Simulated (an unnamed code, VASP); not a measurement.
# Ga2SnH6: VASP beside the unnamed code

```
CELL_PARAMETERS angstrom
0.00000 4.08807 4.08807
4.08807 0.00000 4.08807
4.08807 4.08807 0.00000
ATOMIC_POSITIONS crystal
Ga 0.75000 0.75000 0.75000
Ga 0.25000 0.25000 0.25000
Sn 0.00000 0.00000 0.00000
H 0.50000 0.00000 0.00000
H 0.00000 0.50000 0.00000
H 0.00000 0.00000 0.50000
H 0.00000 0.50000 0.50000
H 0.50000 0.00000 0.50000
H 0.50000 0.50000 0.00000
```

Alike in both runs: task relaxation of cell and atoms; functional PBE; k mesh 4 × 4 × 4; occupations gaussian, width 0.1 eV; no spin polarisation.

|  | VASP | unnamed code |
| --- | --- | --- |
| version | VASP 6.6.1 | unnamed code |
| potentials or method | VASP PAW PBE potentials, release 64 (Ga_d, Sn_d, H), cutoff 600 eV | scalar-relativistic, plane waves, PAW |
| valence electrons in the cell | 46 | 46 |

VASP gave:

```
gap on the k mesh at the Fermi level, each at its own relaxed structure (eV) : none
relaxed volume (Å³/atom)                                                     : 11.84
relaxed cell length with the largest relative difference (Å)                 : 5.321
```

Q: Which values does the unnamed code return?

A: gap on the k mesh at the Fermi level, each at its own relaxed structure (eV): none; relaxed volume (Å³/atom): 11.87; relaxed cell length with the largest relative difference (Å): 5.326.

A gap of «none» marks a metal or a gap that the smearing closes.

Noted on VASP's run: the volume moved by over 15 %.

Run times:

|  | VASP | unnamed code |
| --- | --- | --- |
| wall time | not given | 8.9 s |
| run on | 1 core | 1 thread |
| processor | Intel Xeon 6975P-C (Granite Rapids) | Intel Xeon 6975P-C (Granite Rapids) |
| launch command | `mpirun -np 1 vasp_std > vasp.out` | `dft run input.yaml --threads 1 --pin off --max-ram 2048MiB --backend cpu --events-out ev --progress --plain --runs-dir out` |

Each time is that of a single run on a host shared with other jobs, which can slow it. The unnamed code's time covers its whole relaxation, of 7 steps. The unnamed code was a development build.
